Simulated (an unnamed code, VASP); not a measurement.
**One calculation of MnSi, two programs**

```
Mn Si
1.0
     2.98743    0.00000    0.00000
     0.00000    2.98743    0.00000
     0.00000    0.00000    2.98743
Mn Si
1 1
Direct
  0.50000 0.50000 0.50000
  0.00000 0.00000 0.00000
```

Alike in both runs: task relaxation of cell and atoms; functional PBE0; k mesh 5 × 5 × 5; occupations fermi-dirac, width 0.05 eV; collinear spin.

```csv
,VASP,unnamed code
version,VASP 6.6.1,unnamed code
potentials or method,"VASP PAW PBE potentials, release 64 (Mn_pv, Si)",unnamed-code PAW
plane-wave cutoff (eV),600,420
valence electrons in the cell,17,19
```

```csv
,VASP,unnamed code,unnamed code less VASP
"gap on the k mesh at the Fermi level, each at its own relaxed structure (eV)",none,none,-
net moment per atom (μB),0.37,1.43,+1.056
size of the moment on the site where the two differ most (μB),0.84,3.10,+2.254
relaxed volume (Å³/atom),10.49,12.67,+2.189
relaxed length of the cell vector where the two differ most in proportion (Å),2.758,2.938,+0.1799
```

The net moments are unlike, so the other rows may belong to different states. Site moments also hang on the region over which each program counts them. A gap of «none» marks a metal or a gap that the smearing closes. VASP's potentials hold 17 valence electrons a cell and the unnamed code's 19, so a difference there can come from the potentials and not from the codes.

The k mesh is coarse, so the values compare programs but aren't converged. Noted on VASP's run: the volume moved by over 15 %. Noted on the unnamed code's run: the magnetic or orbital state may not be the lowest; the plane-wave basis is chosen anew once the cell has moved, so the energies of steps on either side of that aren't comparable.

Run times:

- unnamed code: 70 s of wall time on 1 NVIDIA H100 GPU, with 2 threads of an AMD EPYC 7R13 (Zen 3).

Each time is that of a single run on a shared host, so it is rough. The unnamed code's time covers its whole relaxation, of 5 steps. The unnamed code was a development build.
